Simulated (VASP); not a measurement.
# ZrO2 (Fm-3m) in VASP: notebook

Runs on ZrO2. Level: PBEsol. Tasks: single point.

All numbers are computed with VASP 6.6.1; they aren't measurements. Logs are shortened: lines on timing, memory, paths and dates and some standing lists are left out, and cuts for length are marked.

### Step 1. The cell of the first run

The structure is cubic, space group Fm-3m (No. 225). The conventional cell has a = 5.070 Å, b = 5.070 Å, c = 5.070 Å, α = 90.00°, β = 90.00°, γ = 90.00°. Within 2.9 Å of Zr (site symmetry m-3m) lie 8 O at 2.20 Å. Within 2.9 Å of O (site symmetry -43m) lie 4 Zr at 2.20 Å and 6 O at 2.54 Å.

### Step 2. Single point, PBEsol

Input file INCAR:

```
PREC     = Accurate       # precision mode
ENCUT    = 600            # plane-wave cutoff, eV
EDIFF    = 1E-6           # SCF threshold, eV
ISMEAR   = 0              # smearing method
SIGMA    = 0.1            # smearing width, eV
LREAL    = F              # projectors in reciprocal space
LASPH    = T              # aspherical terms in the spheres
NELM     = 120            # most SCF steps
ALGO     = Normal         # electronic algorithm
ISIF     = 2              # what is computed and relaxed
LWAVE    = F              # write WAVECAR
LCHARG   = F              # write CHGCAR
GGA      = PS             # functional
NBANDS   = 19             # bands
GGA_COMPAT= F
```

Input file KPOINTS:

```
Automatic mesh
0
Gamma
  6 6 6
```

Input file POSCAR:

```
ZrO2
1.0
    0.0000000000      2.5350000000      2.5350000000
    2.5350000000      0.0000000000      2.5350000000
    2.5350000000      2.5350000000      0.0000000000
Zr O
1 2
Direct
    0.0000000000      0.0000000000      0.0000000000
    0.2500000000      0.2500000000      0.2500000000
    0.7500000000      0.7500000000      0.7500000000
```

Potentials or basis: VASP PAW PBE potentials, release 64 (Zr_sv, O).

Launch:

```sh
$ cat potpaw_PBE.64/Zr_sv/POTCAR potpaw_PBE.64/O/POTCAR > POTCAR
$ mpirun -np 1 vasp_std > vasp.out
```

OUTCAR:

```text
PREC = Accurate
   ENCUT = 600
   EDIFF = 1E-6
   ISMEAR = 0
   LREAL = F
   LASPH = T
   NELM = 120
   ISIF = 2
   GGA = PS

 ion  position               nearest neighbor table
   1  0.000  0.000  0.000-   3 2.20   3 2.20   3 2.20   2 2.20   3 2.20   2 2.20   2 2.20   2 2.20

   2  0.250  0.250  0.250-   1 2.20   1 2.20   1 2.20   1 2.20
   3  0.750  0.750  0.750-   1 2.20   1 2.20   1 2.20   1 2.20

  LATTYP: Found a face centered cubic cell.
 ALAT       =     5.0700000000

  Lattice vectors:

 A1 = (   0.0000000000,   2.5350000000,   2.5350000000)
 A2 = (   2.5350000000,   0.0000000000,   2.5350000000)
 A3 = (   2.5350000000,   2.5350000000,   0.0000000000)

Analysis of symmetry for initial positions (statically):
=====================================================================
 Subroutine PRICEL returns:
 Original cell was already a primitive cell.

 Routine SETGRP: Setting up the symmetry group for a
 face centered cubic supercell.

 Subroutine GETGRP returns: Found 48 space group operations
 (whereof 48 operations were pure point group operations)
 out of a pool of 48 trial point group operations.

The static configuration has the point symmetry O_h .

Analysis of symmetry for dynamics (positions and initial velocities):
=====================================================================
 Subroutine PRICEL returns:
 Original cell was already a primitive cell.

 Routine SETGRP: Setting up the symmetry group for a
 face centered cubic supercell.

 Subroutine GETGRP returns: Found 48 space group operations
 (whereof 48 operations were pure point group operations)
 out of a pool of 48 trial point group operations.

The dynamic configuration has the point symmetry O_h .

 Subroutine INISYM returns: Found 48 space group operations
 (whereof 48 operations are pure point group operations),
 and found     1 'primitive' translations

----------------------------------------------------------------------------------------

                                     Primitive cell

  volume of cell :      32.5810

  direct lattice vectors                    reciprocal lattice vectors
     0.000000000  2.535000000  2.535000000    -0.197238659  0.197238659  0.197238659
     2.535000000  0.000000000  2.535000000     0.197238659 -0.197238659  0.197238659
     2.535000000  2.535000000  0.000000000     0.197238659  0.197238659 -0.197238659

  length of vectors
[... 73 lines left out ...]
   ENCUT  =  600.0 eV  44.10 Ry    6.64 a.u.   7.16  7.16  7.16*2*pi/ulx,y,z
   NELM   =    120;   NELMIN=  2; NELMDL= -5     # of ELM steps
   EDIFF  = 0.1E-05   stopping-criterion for ELM
   LREAL  =      F    real-space projection
   EDIFFG = 0.1E-04   stopping-criterion for IOM
   NSW    =      0    number of steps for IOM
   IBRION =     -1    ionic relax: 0-MD 1-quasi-New 2-CG
   NFREE  =      0    steps in history (QN), initial steepest desc. (CG)
   ISIF   =      2    stress and relaxation
   ISYM   =      2    0-nonsym 1-usesym 2-fastsym
   POTIM  = 0.5000    time-step for ionic-motion
   TEBEG  =    0.0;   TEEND  =   0.0 temperature during run
   PSTRESS=    0.0 pullay stress
   NELECT =      24.0000    total number of electrons
   NUPDOWN=      -1.0000    fix difference up-down
   EMIN   =  10.00;   EMAX   =-10.00  energy-range for DOS
   EFERMI =   0.00;   METHOD = LEGACY
   ISMEAR =     0;   SIGMA  =   0.10  broadening in eV -4-tet -1-fermi 0-gaus
   EFERMI_NEDOS =   21; number of points for ismear=-14 and -15
   IALGO  =     38    algorithm
   IMIX   =      4    mixing-type and parameters
     AMIX     =   0.40;   BMIX     =  1.00
     AMIX_MAG =   1.60;   BMIX_MAG =  1.00
  volume/ion in A,a.u.               =      10.86        73.29
  Fermi-wavevector in a.u.,A,eV,Ry     =   1.478509  2.793977 29.742181  2.185989
  Thomas-Fermi vector in A             =   2.592781
   LORBIT       =      0    0 simple, 1 ext, 2 COOP (PROOUT), +10 PAW based schemes
   GGA     = PS    functional components
   LHFCALC =     F    Hartree Fock is set to
   AEXX    =    0.0000 exact exchange contribution
   IVDW    =     0    specifies the selected vdW correction
   LEPSILON=     F    determine dielectric tensor
   LRPA    =     F    only Hartree local field effects (RPA)
 non-spin polarized calculation
 Gauss-broadening in eV      SIGMA  =   0.10
  energy-cutoff  :      600.00
  volume of cell :       32.58
 maximum number of plane-waves:      1106
 NGX is ok and might be reduce to    30
   NGX = 15   NGY = 15   NGZ = 15

 number of electron      23.9999997 magnetization

 Free energy of the ion-electron system (eV)
  ---------------------------------------------------
  ext. energy  EPLUGINS =         0.00000000
  ---------------------------------------------------
  free energy    TOTEN  =       -29.92939925 eV

  energy without entropy =      -29.92939925  energy(sigma->0) =      -29.92939925

 E-fermi :   7.8367     XC(G=0): -12.1204

 val. band max:        7.2211108247   @ k =   0.5000   0.5000   0.0000
 cond. band min:      10.5352397603   @ k =   0.0000   0.0000   0.0000
 fundamental gap:      3.3141289356
 Fermi energy:         7.8367246346

 k-point     1 :       0.0000    0.0000    0.0000
  band No.  band energies     occupation
      1     -40.6729      2.00000
      2     -18.5361      2.00000
      3     -18.5361      2.00000
      4     -18.5361      2.00000
      5     -10.9749      2.00000
      6      -8.3200      2.00000
[... 329 lines left out ...]
      6      -8.9387      2.00000
[... 11 lines left out ...]
     18      19.6957      0.00000
     19      22.0324      0.00000

------------------------ aborting loop because EDIFF is reached ----------------------------------------

  FORCE on cell =-STRESS in cart. coord.  units (eV):
  Direction    XX          YY          ZZ          XY          YZ          ZX
  --------------------------------------------------------------------------------------
  -------------------------------------------------------------------------------------
  Total       -0.1323285     -0.1323285     -0.1323285     -0.0000000     -0.0000000      0.0000000
  in kB       -6.5072878     -6.5072878     -6.5072878     -0.0000000     -0.0000000      0.0000000
  external PRESSURE =      -6.5072878 kB  Pullay stress =       0.0000000 kB

 VOLUME and BASIS-vectors are now :
 -----------------------------------------------------------------------------
  energy-cutoff  :      600.00
  volume of cell :       32.58
      direct lattice vectors                 reciprocal lattice vectors
     0.000000000  2.535000000  2.535000000    -0.197238659  0.197238659  0.197238659
     2.535000000  0.000000000  2.535000000     0.197238659 -0.197238659  0.197238659
     2.535000000  2.535000000  0.000000000     0.197238659  0.197238659 -0.197238659

 POSITION                                       TOTAL-FORCE (eV/Angst)
 -----------------------------------------------------------------------------------
      0.00000      0.00000      0.00000        -0.000000      0.000000     -0.000000
      1.26750      1.26750      1.26750         0.000000      0.000000      0.000000
      3.80250      3.80250      3.80250        -0.000000     -0.000000     -0.000000
 -----------------------------------------------------------------------------------
    total drift:                                0.000000     -0.000000      0.000000

  FREE ENERGIE OF THE ION-ELECTRON SYSTEM (eV)
  ---------------------------------------------------
  free  energy   TOTEN  =       -29.9293992538 eV

  energy  without entropy=      -29.9293992538  energy(sigma->0) =      -29.92939925
```

OSZICAR:

```text
N       E                     dE             d eps       ncg     rms          rms(c)
DAV:   1     0.190958850009E+03    0.19096E+03   -0.15430E+04   608   0.145E+03
DAV:   2    -0.258567044404E+02   -0.21682E+03   -0.21129E+03   742   0.359E+02
DAV:   3    -0.354994993428E+02   -0.96428E+01   -0.95938E+01   884   0.717E+01
DAV:   4    -0.357551354087E+02   -0.25564E+00   -0.25533E+00   790   0.987E+00
DAV:   5    -0.357598632961E+02   -0.47279E-02   -0.47276E-02   768   0.127E+00    0.251E+01
DAV:   6    -0.300711494142E+02    0.56887E+01   -0.20711E+01   643   0.377E+01    0.918E+00
DAV:   7    -0.299798027915E+02    0.91347E-01   -0.96430E-01   739   0.749E+00    0.721E+00
DAV:   8    -0.299475969023E+02    0.32206E-01   -0.36391E-01   668   0.553E+00    0.292E+00
DAV:   9    -0.299288544054E+02    0.18742E-01   -0.61714E-02   651   0.218E+00    0.433E-01
DAV:  10    -0.299295827768E+02   -0.72837E-03   -0.47530E-03   723   0.674E-01    0.343E-01
DAV:  11    -0.299293885015E+02    0.19428E-03   -0.77963E-04   661   0.282E-01    0.303E-02
DAV:  12    -0.299294062874E+02   -0.17786E-04   -0.57184E-05   746   0.551E-02    0.548E-02
DAV:  13    -0.299293986866E+02    0.76008E-05   -0.21138E-05   726   0.383E-02    0.457E-03
DAV:  14    -0.299293992538E+02   -0.56725E-06   -0.17883E-06   577   0.140E-02
   1 F= -.29929399E+02 E0= -.29929399E+02  d E =-.272386E-19
```

It took 42 s on 1 thread of AMD EPYC 7R43 (Zen 3), shared host; peak memory 0.14 GiB.

Results:

```yaml
Free_energy: -29.9294 eV
Pressure: -0.7 GPa
Band_gap_on_the_k_mesh: 3.31 eV (least direct gap 3.75 eV)
```

Levels at points of the mesh, in eV from the valence-band top:
```tsv
k point	band 10	band 11	band 12	band 13	band 14	band 15
(0.00, 0.00, 0.00)	-0.54	-0.54	-0.54	3.31	3.31	6.46
(0.50, 0.00, 0.00)	-2.52	-1.67	-1.67	3.99	3.99	6.20
(0.50, 0.50, 0.00)	-1.54	-1.54	0.00	3.75	4.76	5.93
```

Caveat: the PAW data sets were made with another functional, which shifts forces and pressure a little.

### Step 3. Single point, PBEsol

This run uses another cell than the first one, of 10.82 Å³/atom.

Input file INCAR:

```
SYSTEM = ZrO2
PREC = Accurate ; ENCUT = 600
EDIFF = 1E-6 ; ISMEAR = 0
SIGMA = 0.02 ; LREAL = .FALSE.
LASPH = .TRUE. ; NELM = 120
ALGO = Normal ; ISIF = 2
LWAVE = .FALSE. ; LCHARG = .FALSE.
GGA = PS ; NBANDS = 19
GGA_COMPAT = .FALSE.
```

Input file KPOINTS:

```
regular mesh
0
G
  8 8 8
  0 0 0
```

Input file POSCAR:

```
ZrO2
1.0
    0.0000000000      2.5321771622      2.5321771622
    2.5321771622      0.0000000000      2.5321771622
    2.5321771622      2.5321771622      0.0000000000
Zr O
1 2
Direct
    0.0000000000      0.0000000000      0.0000000000
    0.2500000000      0.2500000000      0.2500000000
    0.7500000000      0.7500000000      0.7500000000
```

Potentials or basis: VASP PAW PBE potentials, release 64 (Zr_sv, O).

Launch:

```sh
$ cat potpaw_PBE.64/Zr_sv/POTCAR potpaw_PBE.64/O/POTCAR > POTCAR
$ mpirun -np 1 vasp_std > vasp.out
```

It took 54 s on 1 thread of AMD EPYC 7R43 (Zen 3), shared host; peak memory 0.14 GiB.

Results (log left out):

```yaml
Free_energy: -29.9292 eV
Pressure: 0.2 GPa
Band_gap_on_the_k_mesh: 3.32 eV (least direct gap 3.76 eV)
```

Levels at points of the mesh, in eV from the valence-band top:
| k point | band 10 | band 11 | band 12 | band 13 | band 14 | band 15 |
| --- | --- | --- | --- | --- | --- | --- |
| (0.00, 0.00, 0.00) | -0.55 | -0.55 | -0.55 | 3.32 | 3.32 | 6.48 |
| (0.50, 0.00, 0.00) | -2.52 | -1.67 | -1.67 | 4.00 | 4.00 | 6.23 |
| (0.50, 0.50, 0.00) | -1.55 | -1.55 | 0.00 | 3.76 | 4.78 | 5.96 |

Caveat: the PAW data sets were made with another functional, which shifts forces and pressure a little.

### Step 4. Single point, PBEsol

This run uses another cell than the first one, of 10.82 Å³/atom.

Input file INCAR:

```
PREC = Accurate
ENCUT = 600
EDIFF = 1E-6
ISMEAR = 0
SIGMA = 0.02
LREAL = False
LASPH = True
NELM = 120
ALGO = Normal
ISIF = 2
LWAVE = False
LCHARG = False
GGA = PS
NBANDS = 19
GGA_COMPAT = False
```

Input file KPOINTS:

```
Automatic mesh
0
Gamma
  8 8 8
```

POSCAR is that of step 3.

Potentials or basis: VASP PAW PBE potentials, release 64 (Zr_sv, O).

Launch:

```sh
$ cat potpaw_PBE.64/Zr_sv/POTCAR potpaw_PBE.64/O/POTCAR > POTCAR
$ mpirun -np 1 vasp_std > vasp.out
```

OUTCAR:

```text
PREC = Accurate
   ENCUT = 600
   EDIFF = 1E-6
   ISMEAR = 0
   LREAL = False
   LASPH = True
   NELM = 120
   ISIF = 2
   GGA = PS

 ion  position               nearest neighbor table
   1  0.000  0.000  0.000-   3 2.19   3 2.19   3 2.19   2 2.19   3 2.19   2 2.19   2 2.19   2 2.19

   2  0.250  0.250  0.250-   1 2.19   1 2.19   1 2.19   1 2.19
   3  0.750  0.750  0.750-   1 2.19   1 2.19   1 2.19   1 2.19

  LATTYP: Found a face centered cubic cell.
 ALAT       =     5.0643543244

  Lattice vectors:

 A1 = (   0.0000000000,   2.5321771622,   2.5321771622)
 A2 = (   2.5321771622,   0.0000000000,   2.5321771622)
 A3 = (   2.5321771622,   2.5321771622,   0.0000000000)

Analysis of symmetry for initial positions (statically):
=====================================================================
 Subroutine PRICEL returns:
 Original cell was already a primitive cell.

 Routine SETGRP: Setting up the symmetry group for a
 face centered cubic supercell.

 Subroutine GETGRP returns: Found 48 space group operations
 (whereof 48 operations were pure point group operations)
 out of a pool of 48 trial point group operations.

[... 163 lines left out ...]
  energy without entropy =      -29.92924042  energy(sigma->0) =      -29.92924042

 E-fermi :   7.5135     XC(G=0): -12.1385

 val. band max:        7.2593183510   @ k =   0.5000   0.5000   0.0000
 cond. band min:      10.5822181454   @ k =   0.0000   0.0000   0.0000
 fundamental gap:      3.3228997944
 Fermi energy:         7.5134820441

 k-point     1 :       0.0000    0.0000    0.0000
  band No.  band energies     occupation
      1     -40.6192      2.00000
      2     -18.4828      2.00000
      3     -18.4828      2.00000
      4     -18.4828      2.00000
      5     -10.9529      2.00000
      6      -8.2854      2.00000
[... 505 lines left out ...]
      6      -8.8704      2.00000
[... 11 lines left out ...]
     18      17.8256      0.00000
     19      21.9105      0.00000

 [... further k-points ...]

------------------------ aborting loop because EDIFF is reached ----------------------------------------

  FORCE on cell =-STRESS in cart. coord.  units (eV):
  Direction    XX          YY          ZZ          XY          YZ          ZX
  --------------------------------------------------------------------------------------
  -------------------------------------------------------------------------------------
  Total        0.0404294      0.0404294      0.0404294      0.0000000      0.0000000      0.0000000
  in kB        1.9947844      1.9947844      1.9947844      0.0000000      0.0000000      0.0000000
  external PRESSURE =       1.9947844 kB  Pullay stress =       0.0000000 kB

 VOLUME and BASIS-vectors are now :
 -----------------------------------------------------------------------------
  energy-cutoff  :      600.00
  volume of cell :       32.47
      direct lattice vectors                 reciprocal lattice vectors
     0.000000000  2.532177162  2.532177162    -0.197458538  0.197458538  0.197458538
     2.532177162  0.000000000  2.532177162     0.197458538 -0.197458538  0.197458538
     2.532177162  2.532177162  0.000000000     0.197458538  0.197458538 -0.197458538

 POSITION                                       TOTAL-FORCE (eV/Angst)
 -----------------------------------------------------------------------------------
      0.00000      0.00000      0.00000        -0.000000     -0.000000     -0.000000
      1.26609      1.26609      1.26609        -0.000000     -0.000000     -0.000000
      3.79827      3.79827      3.79827         0.000000      0.000000      0.000000
 -----------------------------------------------------------------------------------
    total drift:                                0.000000     -0.000000      0.000000

  FREE ENERGIE OF THE ION-ELECTRON SYSTEM (eV)
  ---------------------------------------------------
  free  energy   TOTEN  =       -29.9292404199 eV

  energy  without entropy=      -29.9292404199  energy(sigma->0) =      -29.92924042
```

OSZICAR:

```text
N       E                     dE             d eps       ncg     rms          rms(c)
DAV:   1     0.193975609047E+03    0.19398E+03   -0.15588E+04  1102   0.146E+03
DAV:   2    -0.259506609578E+02   -0.21993E+03   -0.21443E+03  1328   0.363E+02
DAV:   3    -0.354425603542E+02   -0.94919E+01   -0.94402E+01  1557   0.713E+01
DAV:   4    -0.357487419873E+02   -0.30618E+00   -0.30551E+00  1516   0.919E+00
DAV:   5    -0.357523488908E+02   -0.36069E-02   -0.36066E-02  1317   0.109E+00    0.252E+01
DAV:   6    -0.300731998886E+02    0.56791E+01   -0.20724E+01  1185   0.377E+01    0.926E+00
DAV:   7    -0.299790141020E+02    0.94186E-01   -0.91661E-01  1339   0.747E+00    0.728E+00
DAV:   8    -0.299482865449E+02    0.30728E-01   -0.36676E-01  1233   0.556E+00    0.306E+00
DAV:   9    -0.299287121970E+02    0.19574E-01   -0.61973E-02  1190   0.221E+00    0.410E-01
DAV:  10    -0.299294312086E+02   -0.71901E-03   -0.48866E-03  1351   0.678E-01    0.348E-01
DAV:  11    -0.299292305896E+02    0.20062E-03   -0.76648E-04  1183   0.280E-01    0.367E-02
DAV:  12    -0.299292467917E+02   -0.16202E-04   -0.57426E-05  1339   0.560E-02    0.535E-02
DAV:  13    -0.299292398559E+02    0.69358E-05   -0.21097E-05  1277   0.380E-02    0.499E-03
DAV:  14    -0.299292404199E+02   -0.56396E-06   -0.20830E-06  1251   0.150E-02
   1 F= -.29929240E+02 E0= -.29929240E+02  d E =-.481543E-74
```

It took 54 s on 1 thread of AMD EPYC 7R43 (Zen 3), shared host; peak memory 0.14 GiB.

What came out:

```
Free energy            : -29.9292 eV
Pressure               : 0.2 GPa
Band gap on the k mesh : 3.32 eV (least direct gap 3.76 eV)
```

Levels at points of the mesh, in eV from the valence-band top:
```csv
k point,band 8,band 9,band 10,band 11,band 12,band 13,band 14,band 15,band 16,band 17
"(0.00, 0.00, 0.00)",-5.37,-5.37,-0.55,-0.55,-0.55,3.32,3.32,6.48,9.59,9.59
"(0.50, 0.00, 0.00)",-4.34,-2.60,-2.52,-1.67,-1.67,4.00,4.00,6.23,8.64,8.64
"(0.50, 0.50, 0.00)",-3.21,-3.21,-1.55,-1.55,0.00,3.76,4.78,5.96,7.42,7.42
```

Caveat: the PAW data sets were made with another functional, which shifts forces and pressure a little.
